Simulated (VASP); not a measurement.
Input of a VASP 6.6.1 run:

The input INCAR:

```
SYSTEM = InGaSe
PREC = Accurate
ENCUT = 500
EDIFF = 1E-6
ISMEAR = 0
SIGMA = 0.15
LREAL = .FALSE.
LASPH = .TRUE.
NELM = 120
ALGO = Normal
ISIF = 2
LWAVE = .FALSE.
LCHARG = .FALSE.
GGA = PE
NBANDS = 41
GGA_COMPAT = .FALSE.
```

File KPOINTS:

```
Automatic mesh
0
G
  2 3 3
  0 0 0
```

The input POSCAR:

```
InGaSe
1.0
    6.0664930772      0.0000000000      0.0000000000
    0.0000000000      4.9641646876      2.8391275716
    0.0000000000     -4.9641646876      2.8391275716
In Ga Se
2 2 2
Direct
    0.7560021685      0.3418632275      0.3418632275
    0.2439978315      0.3418632275      0.3418632275
    0.5000000000      0.4300968867      0.9288920282
    0.5000000000      0.9288920282      0.4300968867
    0.0000000000      0.8039423191      0.8039423191
    0.5000000000      0.8206203811      0.8206203811
```

Potentials or basis: VASP PAW PBE potentials, release 64 (In_d, Ga_d, Se).

Launch:

```bash
$ cat potpaw_PBE.64/In_d/POTCAR potpaw_PBE.64/Ga_d/POTCAR potpaw_PBE.64/Se/POTCAR > POTCAR
$ mpirun -np 1 vasp_std > vasp.out
```

(1) Estimate the largest force.

(2) Estimate the band gap on the k mesh.

(3) Predict the pressure.

## Answers

(1) 0.063 eV/Å.

(2) zero (bands 32 and 33 overlap by 2.18 eV).

(3) 0.0 GPa.

Caveat: the k points lie up to 0.52 Å⁻¹ apart, too coarse for converged energies and pressures of a metal; spin-orbit coupling is left out, which moves the levels of the heavy elements.

The PBE single point behind this (6 atoms in its input) took 63 s on one MPI rank of Intel Xeon (Emerald Rapids). The host was shared with other jobs, which can slow a run.
